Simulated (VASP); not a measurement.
# SiO2 (P3_121) in VASP: a series of runs

Runs on SiO2. Level: LDA. Tasks: single point, relaxation of cell and atoms.

All numbers are computed with VASP 6.6.1; they aren't measurements. Logs are shortened: lines on timing, memory, paths and dates and some standing lists are left out, and cuts for length are marked.

**1. The cell of the first run**

It takes space group P3_121 (No. 152, trigonal). Conventional cell: a = 4.868 Å, b = 4.868 Å, c = 5.367 Å, α = 90.00°, β = 90.00°, γ = 120.00°. Within 2.1 Å of Si (site symmetry 2) lie 4 O at 1.61 Å. Within 2.1 Å of O (site symmetry 1) lie 2 Si at 1.61 Å.

**2. Single point, LDA**

File INCAR:

```
SYSTEM = SiO2
PREC = Accurate
ENCUT = 520
EDIFF = 1E-6
ISMEAR = 0
SIGMA = 0.02
LREAL = .False.
LASPH = .True.
NELM = 80
ALGO = Normal
ISIF = 2
LWAVE = .False.
LCHARG = .True.
LELF = .True.
LVHAR = .True.
NBANDS = 34
```

File KPOINTS:

```
regular mesh
0
Gamma
  6 6 4
  0 0 0
```

File POSCAR:

```
SiO2
1.0
    4.8681821142      0.0000000000      0.0000000000
   -2.4340910571      4.2159693812      0.0000000000
    0.0000000000      0.0000000000      5.3666942949
Si O
3 6
Direct
    0.5350276806      0.0000000000      0.3333333333
    0.0000000000      0.5350276806      0.6666666667
    0.4649723194      0.4649723194      0.0000000000
    0.1354835221      0.4112328177      0.8875837158
    0.5887671823      0.7242507044      0.2209170491
    0.2757492956      0.8645164779      0.5542503825
    0.4112328177      0.1354835221      0.1124162842
    0.7242507044      0.5887671823      0.7790829509
    0.8645164779      0.2757492956      0.4457496175
```

Potentials or basis: VASP PAW LDA potentials, release 64 (Si, O).

On the command line:

```sh
> cat potpaw_LDA.64/Si/POTCAR potpaw_LDA.64/O/POTCAR > POTCAR
> mpirun -np 1 vasp_std > vasp.out
```

OUTCAR:

```text
SYSTEM = SiO2
   PREC = Accurate
   ENCUT = 520
   EDIFF = 1E-6
   ISMEAR = 0
   LREAL = .False.
   LASPH = .True.
   NELM = 80
   ISIF = 2

 ion  position               nearest neighbor table
   1  0.535  0.000  0.333-   9 1.61   5 1.61   7 1.61   6 1.61   3 3.04   3 3.04   2 3.04   2 3.04

   2  0.000  0.535  0.667-   8 1.61   6 1.61   4 1.61   9 1.61   3 3.04   3 3.04   1 3.04   1 3.04

   3  0.465  0.465  0.000-   4 1.61   7 1.61   8 1.61   5 1.61   2 3.04   2 3.04   1 3.04   1 3.04

   4  0.135  0.411  0.888-   3 1.61   2 1.61
   5  0.589  0.724  0.221-   1 1.61   3 1.61
   6  0.276  0.865  0.554-   2 1.61   1 1.61
   7  0.411  0.135  0.112-   3 1.61   1 1.61
   8  0.724  0.589  0.779-   2 1.61   3 1.61
   9  0.865  0.276  0.446-   1 1.61   2 1.61

  LATTYP: Found a hexagonal cell.
 ALAT       =     4.8681821142
 C/A-ratio  =     1.1024021224

  Lattice vectors:

 A1 = (   4.8681821142,   0.0000000000,   0.0000000000)
 A2 = (  -2.4340910571,   4.2159693812,   0.0000000000)
 A3 = (   0.0000000000,   0.0000000000,   5.3666942949)

Analysis of symmetry for initial positions (statically):
=====================================================================
 Subroutine PRICEL returns:
 Original cell was already a primitive cell.

 Routine SETGRP: Setting up the symmetry group for a
 hexagonal supercell.

 Subroutine GETGRP returns: Found  6 space group operations
 (whereof  2 operations were pure point group operations)
 out of a pool of 24 trial point group operations.

The static configuration has the point symmetry C_2 .
 The point group associated with its full space group is D_3 .

Analysis of symmetry for dynamics (positions and initial velocities):
=====================================================================
 Subroutine PRICEL returns:
 Original cell was already a primitive cell.

 Routine SETGRP: Setting up the symmetry group for a
 hexagonal supercell.

 Subroutine GETGRP returns: Found  6 space group operations
 (whereof  2 operations were pure point group operations)
 out of a pool of 24 trial point group operations.

The dynamic configuration has the point symmetry C_2 .
 The point group associated with its full space group is D_3 .

 Subroutine INISYM returns: Found  6 space group operations
 (whereof  2 operations are pure point group operations),
 and found     1 'primitive' translations

----------------------------------------------------------------------------------------

                                     Primitive cell

  volume of cell :     110.1466

  direct lattice vectors                    reciprocal lattice vectors
     4.868182114  0.000000000  0.000000000     0.205415487  0.118596687  0.000000000
    -2.434091057  4.215969381  0.000000000     0.000000000  0.237193373  0.000000000
     0.000000000  0.000000000  5.366694295     0.000000000  0.000000000  0.186334444

  length of vectors
     4.868182114  4.868182114  5.366694295     0.237193373  0.237193373  0.186334444

  position of ions in fractional coordinates (direct lattice)
     0.535027681  0.000000000  0.333333333
     0.000000000  0.535027681  0.666666667
     0.464972319  0.464972319  0.000000000
     0.135483522  0.411232818  0.887583716
     0.588767182  0.724250704  0.220917049
     0.275749296  0.864516478  0.554250383
     0.411232818  0.135483522  0.112416284
     0.724250704  0.588767182  0.779082951
     0.864516478  0.275749296  0.445749617

  ion indices of the primitive-cell ions
   primitive index   ion index
                 1           1
                 2           2
                 3           3
                 4           4
                 5           5
                 6           6
                 7           7
                 8           8
                 9           9

----------------------------------------------------------------------------------------

 KPOINTS: regular mesh

Automatic generation of k-mesh.
 Grid dimensions read from file:
 generate k-points for:    6    6    4

 Generating k-lattice:

  Cartesian coordinates                     Fractional coordinates (reciprocal lattice)
     0.034235915  0.019766114  0.000000000     0.166666667  0.000000000  0.000000000
     0.000000000  0.039532229  0.000000000     0.000000000  0.166666667  0.000000000
     0.000000000  0.000000000  0.046583611     0.000000000  0.000000000  0.250000000

  Length of vectors
     0.039532229  0.039532229  0.046583611

  Shift w.r.t. Gamma in fractional coordinates (k-lattice)
     0.000000000  0.000000000  0.000000000

 Subroutine IBZKPT returns following result:
 ===========================================

 Found     24 irreducible k-points:

 Following reciprocal coordinates:
            Coordinates               Weight
  0.000000  0.000000  0.000000      1.000000
  0.166667  0.000000  0.000000      6.000000
  0.333333 -0.000000  0.000000      6.000000
  0.500000  0.000000  0.000000      3.000000
  0.166667  0.166667  0.000000      6.000000
  0.333333  0.166667  0.000000     12.000000
[... 16 lines left out ...]
  0.333333  0.166667  0.500000     12.000000
  0.333333  0.333333  0.500000      2.000000
   k-points           NKPTS =     24   k-points in BZ     NKDIM =     24   number of bands    NBANDS=     34
   number of dos      NEDOS =    301   number of ions     NIONS =      9
   total plane-waves  NPLWV =  51840
   dimension x,y,z NGX =    36 NGY =   36 NGZ =   40
   dimension x,y,z NGXF=    72 NGYF=   72 NGZF=   80
   ions per type =               3   6
   NGX,Y,Z   is equivalent  to a cutoff of  12.29, 12.29, 12.39 a.u.
   NGXF,Y,Z  is equivalent  to a cutoff of  24.59, 24.59, 24.78 a.u.
 SYSTEM =  SiO2
   PREC   = accura    normal or accurate (medium, high low for compatibility)
   ISTART =      0    job   : 0-new  1-cont  2-samecut
   ICHARG =      2    charge: 1-file 2-atom 10-const
   ISPIN  =      1    spin polarized calculation?
   LNONCOLLINEAR =      F non collinear calculations
   LSORBIT =      F    spin-orbit coupling
   LASPH  =      T    aspherical Exc in radial PAW
   ENCUT  =  520.0 eV  38.22 Ry    6.18 a.u.   9.05  9.05  9.98*2*pi/ulx,y,z
   NELM   =     80;   NELMIN=  2; NELMDL= -5     # of ELM steps
   EDIFF  = 0.1E-05   stopping-criterion for ELM
   LREAL  =      F    real-space projection
   EDIFFG = 0.1E-04   stopping-criterion for IOM
   NSW    =      0    number of steps for IOM
   IBRION =     -1    ionic relax: 0-MD 1-quasi-New 2-CG
   NFREE  =      0    steps in history (QN), initial steepest desc. (CG)
   ISIF   =      2    stress and relaxation
   ISYM   =      2    0-nonsym 1-usesym 2-fastsym
   POTIM  = 0.5000    time-step for ionic-motion
   TEBEG  =    0.0;   TEEND  =   0.0 temperature during run
   PSTRESS=    0.0 pullay stress
   NELECT =      48.0000    total number of electrons
   NUPDOWN=      -1.0000    fix difference up-down
   EMIN   =  10.00;   EMAX   =-10.00  energy-range for DOS
   EFERMI =   0.00;   METHOD = LEGACY
   ISMEAR =     0;   SIGMA  =   0.02  broadening in eV -4-tet -1-fermi 0-gaus
   EFERMI_NEDOS =   21; number of points for ismear=-14 and -15
   IALGO  =     38    algorithm
   IMIX   =      4    mixing-type and parameters
     AMIX     =   0.40;   BMIX     =  1.00
     AMIX_MAG =   1.60;   BMIX_MAG =  1.00
  volume/ion in A,a.u.               =      12.24        82.59
  Fermi-wavevector in a.u.,A,eV,Ry     =   1.241171  2.345473 20.959841  1.540505
  Thomas-Fermi vector in A             =   2.375580
   LORBIT       =      0    0 simple, 1 ext, 2 COOP (PROOUT), +10 PAW based schemes
   GGA     = CA    functional components
   LHFCALC =     F    Hartree Fock is set to
   AEXX    =    0.0000 exact exchange contribution
   IVDW    =     0    specifies the selected vdW correction
   LEPSILON=     F    determine dielectric tensor
   LRPA    =     F    only Hartree local field effects (RPA)
 non-spin polarized calculation
 Gauss-broadening in eV      SIGMA  =   0.02
  energy-cutoff  :      520.00
  volume of cell :      110.15
 maximum number of plane-waves:      2988
   NGX = 19   NGY = 19   NGZ = 19

 number of electron      47.9999997 magnetization

 Free energy of the ion-electron system (eV)
  ---------------------------------------------------
  ext. energy  EPLUGINS =         0.00000000
  ---------------------------------------------------
  free energy    TOTEN  =       -77.90763552 eV

  energy without entropy =      -77.90763552  energy(sigma->0) =      -77.90763552

 E-fermi :   1.2328     XC(G=0):  -9.9582

 val. band max:        1.0677161569   @ k =   0.3333   0.3333   0.0000
 cond. band min:       6.8940674555   @ k =   0.0000   0.0000   0.0000
 fundamental gap:      5.8263512986
 Fermi energy:         1.2327798225

 k-point     1 :       0.0000    0.0000    0.0000
  band No.  band energies     occupation
      1     -18.1679      2.00000
      2     -16.5544      2.00000
      3     -16.5544      2.00000
      4     -15.8538      2.00000
      5     -15.8447      2.00000
      6     -15.8447      2.00000
[... 26 lines left out ...]
     33      13.2513      0.00000
     34      13.2513      0.00000

 k-point     2 :       0.1667    0.0000    0.0000
  band No.  band energies     occupation
      1     -18.0809      2.00000
      2     -16.6473      2.00000
      3     -16.5411      2.00000
      4     -15.9006      2.00000
      5     -15.8641      2.00000
      6     -15.8362      2.00000
[... 26 lines left out ...]
     33      13.1473      0.00000
     34      13.2757      0.00000
[... 775 lines left out ...]
     33      12.2439      0.00000
     34      12.7190      0.00000

 k-point    24 :       0.3333    0.3333    0.5000
  band No.  band energies     occupation
      1     -17.5229      2.00000
      2     -16.8797      2.00000
      3     -16.8797      2.00000
      4     -15.9839      2.00000
      5     -15.9117      2.00000
      6     -15.9117      2.00000
[... 26 lines left out ...]
     33      12.5886      0.00000
     34      12.6186      0.00000

------------------------ aborting loop because EDIFF is reached ----------------------------------------

  FORCE on cell =-STRESS in cart. coord.  units (eV):
  Direction    XX          YY          ZZ          XY          YZ          ZX
  --------------------------------------------------------------------------------------
  -------------------------------------------------------------------------------------
  Total        0.4492651      0.4492651      0.4798552     -0.0000000     -0.0000000      0.0000000
  in kB        6.5349487      6.5349487      6.9799068     -0.0000000     -0.0000000      0.0000000
  external PRESSURE =       6.6832681 kB  Pullay stress =       0.0000000 kB

 VOLUME and BASIS-vectors are now :
 -----------------------------------------------------------------------------
  energy-cutoff  :      520.00
  volume of cell :      110.15
      direct lattice vectors                 reciprocal lattice vectors
     4.868182114  0.000000000  0.000000000     0.205415487  0.118596687  0.000000000
    -2.434091057  4.215969381  0.000000000     0.000000000  0.237193373  0.000000000
     0.000000000  0.000000000  5.366694295     0.000000000  0.000000000  0.186334444

 POSITION                                       TOTAL-FORCE (eV/Angst)
 -----------------------------------------------------------------------------------
      2.60461      0.00000      1.78890         0.018411      0.000000      0.000000
     -1.30231      2.25566      3.57780        -0.009206      0.015944      0.000000
      1.13178      1.96031      0.00000        -0.009206     -0.015944      0.000000
     -0.34142      1.73374      4.76339        -0.021423     -0.015665      0.015369
      1.10333      3.05342      1.18559         0.024278     -0.010721      0.015369
     -0.76191      3.64478      2.97449        -0.002854      0.026386      0.015369
      1.67218      0.57119      0.60330        -0.002854     -0.026386     -0.015369
      2.09267      2.48222      4.18110        -0.021423      0.015665     -0.015369
      3.53742      1.16255      2.39220         0.024278      0.010721     -0.015369
 -----------------------------------------------------------------------------------
    total drift:                                0.000023      0.000041      0.000000

  FREE ENERGIE OF THE ION-ELECTRON SYSTEM (eV)
  ---------------------------------------------------
  free  energy   TOTEN  =       -77.9076355184 eV

  energy  without entropy=      -77.9076355184  energy(sigma->0) =      -77.90763552
```

Run time: 2 min. Hardware: 1 thread of Intel Xeon 8259CL, shared host; peak memory 0.21 GiB.

What came out:

```yaml
Free_energy: -77.9076 eV
Pressure: 0.7 GPa
Largest_force: 0.031 eV/Å
Band_gap_on_the_k_mesh: 5.83 eV (least direct gap 6.12 eV)
```

Forces on the atoms (eV/Å):
```
Si   0.018  0.000  0.000
Si  -0.009  0.016  0.000
Si  -0.009 -0.016  0.000
O   -0.021 -0.016  0.015
O    0.024 -0.011  0.015
O   -0.003  0.026  0.015
O   -0.003 -0.026 -0.015
O   -0.021  0.016 -0.015
O    0.024  0.011 -0.015
```

A k mesh can miss the band edges. LDA gaps usually lie below the measured ones, often by a third to a half.

**3. Relaxation of cell and atoms, LDA**

This run uses another cell than the first one, of 12.58 Å³/atom.

File INCAR:

```
PREC = Accurate
ENCUT = 600
EDIFF = 1E-6
ISMEAR = 0
SIGMA = 0.02
LREAL = False
LASPH = True
NELM = 100
ALGO = Normal
ISIF = 3
LWAVE = False
LCHARG = False
GGA = CA
IBRION = 2
NSW = 100
EDIFFG = -0.005
```

File KPOINTS:

```
regular mesh
0
Gamma
  6 6 4
```

File POSCAR:

```
SiO2
1.0
    4.9158000000      0.0000000000      0.0000000000
   -2.4579000000      4.2572076799      0.0000000000
    0.0000000000      0.0000000000      5.4091000000
Si O
3 6
Direct
    0.5303000000      0.0000000000      0.3333333333
    0.0000000000      0.5303000000      0.6666666667
    0.4697000000      0.4697000000      0.0000000000
    0.1462000000      0.4142000000      0.8810000000
    0.5858000000      0.7320000000      0.2143333333
    0.2680000000      0.8538000000      0.5476666667
    0.4142000000      0.1462000000      0.1190000000
    0.7320000000      0.5858000000      0.7856666667
    0.8538000000      0.2680000000      0.4523333333
```

Potentials or basis: VASP PAW LDA potentials, release 64 (Si, O).

On the command line:

```sh
> cat potpaw_LDA.64/Si/POTCAR potpaw_LDA.64/O/POTCAR > POTCAR
> mpirun -np 1 vasp_std > vasp.out
```

It took 28 min on 1 thread of Intel Xeon 8259CL, shared host; peak memory 0.25 GiB.

Results (log left out):

```yaml
Free_energy: -77.9431 eV
Relaxed_volume: 12.21 Å³/atom
Relaxed_cell: a = 4.863 Å, b = 4.863 Å, c = 5.366 Å, α = 90.00°, β = 90.00°, γ = 120.00°
Space_group_after_relaxing_to_0.1_Å: P3_121 (No. 152)
Energy_gained_by_relaxing: 1.4 meV/atom
Ionic_steps: 29
Pressure_after_relaxing: 0.0 GPa
Largest_force_after_relaxing: 0.004 eV/Å
Band_gap_on_the_k_mesh: 5.83 eV (least direct gap 6.12 eV)
```

Forces on the atoms (eV/Å):
```
Si   0.000  0.000  0.000
Si   0.000  0.000  0.000
Si   0.000  0.000  0.000
O   -0.002 -0.001  0.003
O    0.001 -0.001  0.003
O    0.000  0.002  0.003
O    0.000 -0.002 -0.003
O   -0.002  0.001 -0.003
O    0.001  0.001 -0.003
```

Step by step:
```tsv
step	energy change (eV)	largest force (eV/Å)	pressure (GPa)	volume (Å³)
1	0.0000	0.0673	-0.07	113.20
2	-0.0012	0.0464	-0.23	113.11
3	-0.0022	0.0674	-0.56	112.89
4	-0.0027	0.0542	-0.44	112.76
5	-0.0033	0.0653	-0.09	112.37
6	-0.0036	0.0466	0.01	112.29
7	-0.0039	0.0804	0.28	112.06
8	-0.0041	0.0782	0.28	112.03
9	-0.0047	0.0720	0.30	111.94
10	-0.0058	0.0623	0.34	111.77
11	-0.0075	0.0543	0.40	111.44
12	-0.0094	0.0866	0.52	110.77
13	-0.0105	0.0425	0.03	110.82
14	-0.0106	0.0553	-0.22	110.85
15	-0.0110	0.0263	-0.26	110.77
16	-0.0115	0.0694	-0.39	110.54
17	-0.0117	0.0587	-0.35	110.46
18	-0.0122	0.0412	-0.21	110.22
19	-0.0123	0.0387	0.04	109.75
20	-0.0124	0.0254	-0.08	109.96
21	-0.0124	0.0245	-0.07	109.95
22	-0.0124	0.0231	-0.03	109.93
23	-0.0125	0.0192	0.05	109.89
24	-0.0125	0.0191	0.23	109.79
25	-0.0125	0.0161	0.13	109.85
26	-0.0125	0.0110	0.09	109.86
27	-0.0126	0.0060	0.01	109.90
28	-0.0126	0.0060	0.00	109.90
29	-0.0126	0.0038	-0.01	109.90
```

Final structure:
```
CELL_PARAMETERS angstrom
4.86314 0.00000 0.00000
-2.43157 4.21160 0.00000
0.00000 0.00000 5.36602
ATOMIC_POSITIONS crystal
Si 0.53612 0.00000 0.33333
Si 0.00000 0.53612 0.66667
Si 0.46388 0.46388 0.00000
O 0.13377 0.41104 0.88849
O 0.58896 0.72273 0.22182
O 0.27727 0.86623 0.55516
O 0.41104 0.13377 0.11151
O 0.72273 0.58896 0.77818
O 0.86623 0.27727 0.44484
```

Levels at points of the mesh, in eV from the valence-band top:
| k point | band 22 | band 23 | band 24 | band 25 | band 26 | band 27 |
| --- | --- | --- | --- | --- | --- | --- |
| (0.00, 0.00, 0.00) | -0.86 | -0.29 | -0.29 | 5.83 | 9.03 | 9.03 |
| (0.50, 0.00, 0.00) | -0.73 | -0.28 | -0.05 | 8.16 | 8.86 | 9.41 |
| (0.00, 0.00, 0.50) | -0.30 | -0.30 | -0.07 | 7.81 | 7.81 | 8.79 |
| (0.50, 0.00, 0.50) | -0.90 | -0.60 | -0.16 | 8.81 | 9.27 | 9.41 |
